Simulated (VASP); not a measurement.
Input of a VASP 6.6.1 run:

File POSCAR:

```
MgS
1.0
    0.0000000000      2.5767685332      2.5767685332
    2.5767685332      0.0000000000      2.5767685332
    2.5767685332      2.5767685332      0.0000000000
Mg S
1 1
Direct
    0.0000000000      0.0000000000      0.0000000000
    0.5000000000      0.5000000000      0.5000000000
```

The input INCAR.step1:

```
SYSTEM = MgS
  ALGO = Normal
  EDIFF = 1E-5
  ENCUT = 660
  GGA = PE
  GGA_COMPAT = .False.
  ISMEAR = 0
  LASPH = .True.
  LCHARG = .False.
  LREAL = .False.
  LWAVE = .True.
  NBANDS = 11
  NELM = 120
  PREC = Accurate
  SIGMA = 0.01
```

The input INCAR.step2:

```
SYSTEM = MgS
  ALGO = Normal
  EDIFF = 1E-6
  ENCUT = 660
  GGA_COMPAT = .False.
  ISIF = 2
  ISMEAR = 0
  ISTART = 1
  LASPH = .True.
  LCHARG = .True.
  LELF = .True.
  LMIXTAU = .True.
  LREAL = .False.
  LVHAR = .True.
  LWAVE = .False.
  METAGGA = R2SCAN
  NBANDS = 11
  NELM = 120
  PREC = Accurate
  SIGMA = 0.01
```

KPOINTS

```
k-points
0
Gamma
  6 6 6
  0 0 0
```

Potentials or basis: VASP PAW PBE potentials, release 64 (Mg, S).

Command:

```bash
$ cat potpaw_PBE.64/Mg/POTCAR potpaw_PBE.64/S/POTCAR > POTCAR
$ cp INCAR.step1 INCAR
$ mpirun -np 1 vasp_std > vasp.out
$ cp INCAR.step2 INCAR
$ mpirun -np 1 vasp_std > vasp.out
```

Q: Estimate the pressure.

A: 2.0 GPa.

Q: Estimate the band gap on the k mesh.

A: 3.49 eV (least direct gap 4.86 eV).

Caveat: the PAW data sets were made with another functional, which shifts forces and pressure a little. A k mesh can miss the band edges.

Run time: the r2SCAN single point behind this (2 atoms in its input) needed 36 s of wall time on one MPI rank of Intel Xeon 8481C. The host was shared with other jobs, which can slow a run.
